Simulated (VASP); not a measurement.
Input of a VASP 6.6.1 run:

File INCAR:

```
SYSTEM = GaAs
PREC = Accurate
ENCUT = 400
EDIFF = 1E-6
ISMEAR = 0
SIGMA = 0.02
LREAL = .False.
LASPH = .True.
NELM = 120
ALGO = Normal
ISIF = 2
LWAVE = .False.
LCHARG = .True.
LDIPOL = .True.
IDIPOL = 3
DIPOL = 0.5 0.5 0.500
GGA = PE
LELF = .True.
LVHAR = .True.
LVACPOTAV = .True.
NBANDS = 16
GGA_COMPAT = .False.
NELMDL = -8
```

The input KPOINTS:

```
regular mesh
0
Gamma
  9 9 1
  0 0 0
```

POSCAR

```
GaAs
1.0
    4.1830000000      0.0000000000      0.0000000000
   -2.0915000000      3.6225842640      0.0000000000
    0.0000000000      0.0000000000     28.0000000000
Ga As
1 1
Direct
    0.3333333333      0.6666666667      0.5051071429
    0.6666666667      0.3333333333      0.4948928571
```

Potentials or basis: VASP PAW PBE potentials, release 64 (Ga_d, As).

Launch:

```sh
$ cat potpaw_PBE.64/Ga_d/POTCAR potpaw_PBE.64/As/POTCAR > POTCAR
$ mpirun -np 1 vasp_std > vasp.out
```

(1) Predict the band gap on the k mesh.

(2) What does it give for the largest force?

Results:

(1) zero (bands 9 and 10 overlap by 0.26 eV).

(2) 0.234 eV/Å.

The PBE single point behind this (2 atoms in its input) took 2.1 min of wall time on one MPI rank of Intel Xeon 8481C. The host was shared with other jobs.
